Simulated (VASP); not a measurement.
# Mo (P6/mmm) in VASP: single point with PBEsol

Aim: the single point of Mo with PBEsol.

Everything below comes from runs of VASP 6.6.1. Logs are shortened: lines on timing, memory, paths and dates and some standing lists are left out, and cuts for length are marked.

### 1 The cell of the first run

It takes space group P6/mmm (No. 191, hexagonal). The conventional cell has a = 2.650 Å, b = 2.650 Å, c = 2.723 Å, α = 90.00°, β = 90.00°, γ = 120.00°. Mo (site symmetry 6/mmm) has 8 Mo at 2.65 to 2.72 Å within 3.5 Å.

This isn't the form of Mo at room conditions, which is bcc.

### 2 Single point, PBEsol

INCAR reads:

```
SYSTEM = Mo
ALGO     = Normal         ! electronic algorithm
EDIFF    = 1E-6           ! SCF threshold, eV
ENCUT    = 500            ! plane-wave cutoff, eV
GGA      = PS             ! functional
GGA_COMPAT= .False.      
ISIF     = 2              ! what is computed and relaxed
ISMEAR   = -5             ! smearing method
LASPH    = .True.         ! aspherical terms in the spheres
LCHARG   = .False.        ! write CHGCAR
LREAL    = .False.        ! projectors in reciprocal space
LWAVE    = .False.        ! write WAVECAR
NBANDS   = 13             ! bands
NELM     = 120            ! most SCF steps
PREC     = Accurate       ! precision mode
SIGMA    = 0.15           ! smearing width, eV
```

KPOINTS reads:

```
k-points
0
Gamma
  24 24 20
  0 0 0
```

POSCAR reads:

```
Mo
1.0
    2.6499690891      0.0000000000      0.0000000000
   -1.3249845445      2.2949405504      0.0000000000
    0.0000000000      0.0000000000      2.7228062693
Mo
1
Direct
    0.0000000000      0.0000000000      0.5000000000
```

Potentials or basis: VASP PAW PBE potentials, release 64 (Mo_sv).

Launch:

```
cat potpaw_PBE.64/Mo_sv/POTCAR > POTCAR
mpirun -np 1 vasp_std > vasp.out
```

OUTCAR:

```text
SYSTEM = Mo
   EDIFF = 1E-6
   ENCUT = 500
   GGA = PS
   ISIF = 2
   ISMEAR = -5
   LASPH = .True.
   LREAL = .False.
   NELM = 120
   PREC = Accurate

 ion  position               nearest neighbor table
   1  0.000  0.000  0.500-

  LATTYP: Found a hexagonal cell.
 ALAT       =     2.6499690891
 C/A-ratio  =     1.0274860490

  Lattice vectors:

 A1 = (   2.6499690891,   0.0000000000,   0.0000000000)
 A2 = (  -1.3249845445,   2.2949405504,   0.0000000000)
 A3 = (   0.0000000000,   0.0000000000,   2.7228062693)

Analysis of symmetry for initial positions (statically):
=====================================================================
 Subroutine PRICEL returns:
 Original cell was already a primitive cell.

 Routine SETGRP: Setting up the symmetry group for a
 hexagonal supercell.

 Subroutine GETGRP returns: Found 24 space group operations
 (whereof 24 operations were pure point group operations)
 out of a pool of 24 trial point group operations.

The static configuration has the point symmetry D_6h.

Analysis of symmetry for dynamics (positions and initial velocities):
=====================================================================
 Subroutine PRICEL returns:
 Original cell was already a primitive cell.

 Routine SETGRP: Setting up the symmetry group for a
 hexagonal supercell.

 Subroutine GETGRP returns: Found 24 space group operations
 (whereof 24 operations were pure point group operations)
 out of a pool of 24 trial point group operations.

The dynamic configuration has the point symmetry D_6h.

 Subroutine INISYM returns: Found 24 space group operations
 (whereof 24 operations are pure point group operations),
 and found     1 'primitive' translations

----------------------------------------------------------------------------------------

                                     Primitive cell

  volume of cell :      16.5588

  direct lattice vectors                    reciprocal lattice vectors
     2.649969089  0.000000000  0.000000000     0.377362892  0.217870567  0.000000000
    -1.324984544  2.294940550  0.000000000     0.000000000  0.435741135  0.000000000
     0.000000000  0.000000000  2.722806269     0.000000000  0.000000000  0.367268142

  length of vectors
     2.649969089  2.649969089  2.722806269     0.435741135  0.435741135  0.367268142

  position of ions in fractional coordinates (direct lattice)
     0.000000000  0.000000000  0.500000000

  ion indices of the primitive-cell ions
   primitive index   ion index
                 1           1

----------------------------------------------------------------------------------------

 KPOINTS: k-points

Automatic generation of k-mesh.
 Grid dimensions read from file:
 generate k-points for:   24   24   20

 Generating k-lattice:

  Cartesian coordinates                     Fractional coordinates (reciprocal lattice)
     0.015723454  0.009077940  0.000000000     0.041666667  0.000000000  0.000000000
     0.000000000  0.018155881  0.000000000     0.000000000  0.041666667  0.000000000
     0.000000000  0.000000000  0.018363407     0.000000000  0.000000000  0.050000000

  Length of vectors
     0.018155881  0.018155881  0.018363407

  Shift w.r.t. Gamma in fractional coordinates (k-lattice)
     0.000000000  0.000000000  0.000000000

 TETIRR: Found  11690 inequivalent tetrahedra from    69120

 Subroutine IBZKPT returns following result:
 ===========================================

 Found    671 irreducible k-points:

 Following reciprocal coordinates:
            Coordinates               Weight
  0.000000  0.000000  0.000000      1.000000
  0.041667  0.000000  0.000000      6.000000
  0.083333  0.000000  0.000000      6.000000
  0.125000  0.000000  0.000000      6.000000
  0.166667  0.000000  0.000000      6.000000
  0.208333  0.000000  0.000000      6.000000
[... 16 lines left out ...]
  0.416667  0.041667  0.000000     12.000000
  0.458333  0.041667  0.000000     12.000000
 [... further k-points ...]
   k-points           NKPTS =    671   k-points in BZ     NKDIM =    671   number of bands    NBANDS=     13
   number of dos      NEDOS =    301   number of ions     NIONS =      1
   total plane-waves  NPLWV =   8000
   dimension x,y,z NGX =    20 NGY =   20 NGZ =   20
   dimension x,y,z NGXF=    40 NGYF=   40 NGZF=   40
   ions per type =               1
   NGX,Y,Z   is equivalent  to a cutoff of  12.55, 12.55, 12.21 a.u.
   NGXF,Y,Z  is equivalent  to a cutoff of  25.09, 25.09, 24.42 a.u.
 SYSTEM =  Mo
   PREC   = accura    normal or accurate (medium, high low for compatibility)
   ISTART =      0    job   : 0-new  1-cont  2-samecut
   ICHARG =      2    charge: 1-file 2-atom 10-const
   ISPIN  =      1    spin polarized calculation?
   LNONCOLLINEAR =      F non collinear calculations
   LSORBIT =      F    spin-orbit coupling
   LASPH  =      T    aspherical Exc in radial PAW
   ENCUT  =  500.0 eV  36.75 Ry    6.06 a.u.   4.83  4.83  4.96*2*pi/ulx,y,z
   NELM   =    120;   NELMIN=  2; NELMDL= -5     # of ELM steps
   EDIFF  = 0.1E-05   stopping-criterion for ELM
   LREAL  =      F    real-space projection
   EDIFFG = 0.1E-04   stopping-criterion for IOM
   NSW    =      0    number of steps for IOM
   IBRION =     -1    ionic relax: 0-MD 1-quasi-New 2-CG
   NFREE  =      0    steps in history (QN), initial steepest desc. (CG)
   ISIF   =      2    stress and relaxation
   ISYM   =      2    0-nonsym 1-usesym 2-fastsym
   POTIM  = 0.5000    time-step for ionic-motion
   TEBEG  =    0.0;   TEEND  =   0.0 temperature during run
   PSTRESS=    0.0 pullay stress
   NELECT =      14.0000    total number of electrons
   NUPDOWN=      -1.0000    fix difference up-down
   EMIN   =  10.00;   EMAX   =-10.00  energy-range for DOS
   EFERMI =   0.00;   METHOD = LEGACY
   ISMEAR =    -5;   SIGMA  =   0.15  broadening in eV -4-tet -1-fermi 0-gaus
   EFERMI_NEDOS =   21; number of points for ismear=-14 and -15
   IALGO  =     38    algorithm
   IMIX   =      4    mixing-type and parameters
     AMIX     =   0.40;   BMIX     =  1.00
     AMIX_MAG =   1.60;   BMIX_MAG =  1.00
  volume/ion in A,a.u.               =      16.56       111.74
  Fermi-wavevector in a.u.,A,eV,Ry     =   1.548013  2.925320 32.604229  2.396343
  Thomas-Fermi vector in A             =   2.653024
   LORBIT       =      0    0 simple, 1 ext, 2 COOP (PROOUT), +10 PAW based schemes
   GGA     = PS    functional components
   LHFCALC =     F    Hartree Fock is set to
   AEXX    =    0.0000 exact exchange contribution
   IVDW    =     0    specifies the selected vdW correction
   LEPSILON=     F    determine dielectric tensor
   LRPA    =     F    only Hartree local field effects (RPA)
 non-spin polarized calculation
 Fermi weights with tetrahedron method with Bloechl corrections
  energy-cutoff  :      500.00
  volume of cell :       16.56
 maximum number of plane-waves:       438
 NGX is ok and might be reduce to    20

 number of electron      13.9999995 magnetization

 Free energy of the ion-electron system (eV)
  ---------------------------------------------------
  ext. energy  EPLUGINS =         0.00000000
  ---------------------------------------------------
  free energy    TOTEN  =       -10.72127530 eV

  energy without entropy =      -10.72127530  energy(sigma->0) =      -10.72127530

 E-fermi :  11.6410     XC(G=0): -13.0926

 val. band max:       11.7101820742   @ k =   0.3333   0.1250   0.3000
 cond. band min:      11.5549211682   @ k =   0.2500   0.1250   0.4500
 fundamental gap:     -0.1552609060
 Fermi energy:        11.6409929594

 k-point     1 :       0.0000    0.0000    0.0000
  band No.  band energies     occupation
      1     -49.4738      2.00000
      2     -23.0599      2.00000
      3     -22.5610      2.00000
      4     -22.5610      2.00000
      5       4.6387      2.00000
      6       7.2291      2.00000
      7      10.6494      2.00000
      8      10.6494      2.00000
      9      15.3845      0.00000
     10      15.3845      0.00000
     11      24.8743      0.00000
     12      25.0914      0.00000
     13      33.3841      0.00000

 k-point     2 :       0.0417    0.0000    0.0000
  band No.  band energies     occupation
      1     -49.4684      2.00000
      2     -23.0560      2.00000
      3     -22.5943      2.00000
      4     -22.5684      2.00000
      5       4.7126      2.00000
      6       7.2702      2.00000
      7      10.5718      2.00000
      8      10.7200      2.00000
      9      15.2685      0.00000
     10      15.3680      0.00000
     11      25.0523      0.00000
     12      25.2684      0.00000
     13      32.5910      0.00000

 k-point     3 :       0.0833    0.0000    0.0000
  band No.  band energies     occupation
      1     -49.4528      2.00000
      2     -23.0444      2.00000
      3     -22.6912      2.00000
      4     -22.5898      2.00000
      5       4.9267      2.00000
      6       7.3911      2.00000
      7      10.3603      2.00000
      8      10.9300      2.00000
      9      14.9484      0.00000
     10      15.3199      0.00000
     11      25.5553      0.00000
     12      25.7708      0.00000
     13      31.3180      0.00000

 k-point     4 :       0.1250    0.0000    0.0000
  band No.  band energies     occupation
      1     -49.4279      2.00000
      2     -23.0260      2.00000
      3     -22.8435      2.00000
      4     -22.6239      2.00000
      5       5.2587      2.00000
      6       7.5806      2.00000
      7      10.0760      2.00000
      8      11.2746      2.13935
      9      14.4887      0.00000
     10      15.2443      0.00000
     11      26.3077      0.00000
     12      26.5027      0.00000
     13      30.0224      0.00000

 k-point     5 :       0.1667    0.0000    0.0000
  band No.  band energies     occupation
      1     -49.3952      2.00000
      2     -23.0388      2.00000
      3     -23.0018      2.00000
      4     -22.6679      2.00000
      5       5.6707      2.00000
      6       7.8010      2.00000
      7       9.8207      2.00000
      8      11.7453      0.34375
      9      13.9575      0.00000
     10      15.1475      0.00000
     11      27.1594      0.00000
     12      27.2196      0.00000
     13      28.9948      0.00000
[... 257 lines left out ...]
 k-point    22 :       0.3750    0.0417    0.0000
  band No.  band energies     occupation
      1     -49.1845      2.00000
      2     -24.1812      2.00000
      3     -22.9553      2.00000
      4     -22.8477      2.00000
      5       6.6032      2.00000
      6       8.6024      2.00000
      7      11.5408      1.99873
      8      12.0716      0.00000
      9      14.5259      0.00000
     10      15.7894      0.00000
     11      22.9814      0.00000
     12      26.6841      0.00000
     13      28.5170      0.00000

 k-point    23 :       0.4167    0.0417    0.0000
  band No.  band energies     occupation
      1     -49.1631      2.00000
      2     -24.2894      2.00000
      3     -22.9827      2.00000
      4     -22.8322      2.00000
      5       6.4815      2.00000
      6       8.8307      2.00000
      7      11.3482      2.00000
      8      12.5590      0.00000
      9      14.4693      0.00000
     10      16.3658      0.00000
     11      22.6618      0.00000
     12      26.1281      0.00000
     13      27.8092      0.00000

 k-point    24 :       0.4583    0.0417    0.0000
  band No.  band energies     occupation
      1     -49.1520      2.00000
      2     -24.3451      2.00000
      3     -22.9968      2.00000
      4     -22.8242      2.00000
      5       6.4150      2.00000
      6       8.9576      2.00000
      7      11.2507      2.00000
      8      12.8232      0.00000
      9      14.4402      0.00000
     10      16.6923      0.00000
     11      22.5310      0.00000
     12      25.8048      0.00000
     13      27.3917      0.00000

 [... further k-points ...]
[... 5 lines left out ...]
  --------------------------------------------------------------------------------------
  -------------------------------------------------------------------------------------
  Total        1.1044218      1.1044218     -2.1245523      0.0000000     -0.0000000      0.0000000
  in kB      106.8603431    106.8603431   -205.5649321      0.0000000     -0.0000000      0.0000000
  external PRESSURE =       2.7185847 kB  Pullay stress =       0.0000000 kB

 VOLUME and BASIS-vectors are now :
 -----------------------------------------------------------------------------
  energy-cutoff  :      500.00
  volume of cell :       16.56
      direct lattice vectors                 reciprocal lattice vectors
     2.649969089  0.000000000  0.000000000     0.377362892  0.217870567  0.000000000
    -1.324984544  2.294940550  0.000000000     0.000000000  0.435741135  0.000000000
     0.000000000  0.000000000  2.722806269     0.000000000  0.000000000  0.367268142

 POSITION                                       TOTAL-FORCE (eV/Angst)
 -----------------------------------------------------------------------------------
      0.00000      0.00000      1.36140         0.000000      0.000000      0.000000
 -----------------------------------------------------------------------------------
    total drift:                               -0.000000      0.000000     -0.000000

  FREE ENERGIE OF THE ION-ELECTRON SYSTEM (eV)
  ---------------------------------------------------
  free  energy   TOTEN  =       -10.7212753004 eV

  energy  without entropy=      -10.7212753004  energy(sigma->0) =      -10.72127530
```

Run time: 2.4 min. Hardware: 1 thread of Intel Xeon 8481C, shared host; peak memory 0.26 GiB.

What came out:

```
Free energy            : -10.7213 eV
Pressure               : 0.3 GPa
Band gap on the k mesh : zero (bands 7 and 8 overlap by 1.95 eV)
```

Stress tensor (GPa, compression positive):
```
 10.69   0.00   0.00
  0.00  10.69   0.00
  0.00   0.00 -20.56
```

Caveat: the stress differs along the axes, from -21 to 11 GPa; the PAW data sets were made with another functional, which shifts forces and pressure a little; tetrahedron occupations give inexact forces and stress in metals.
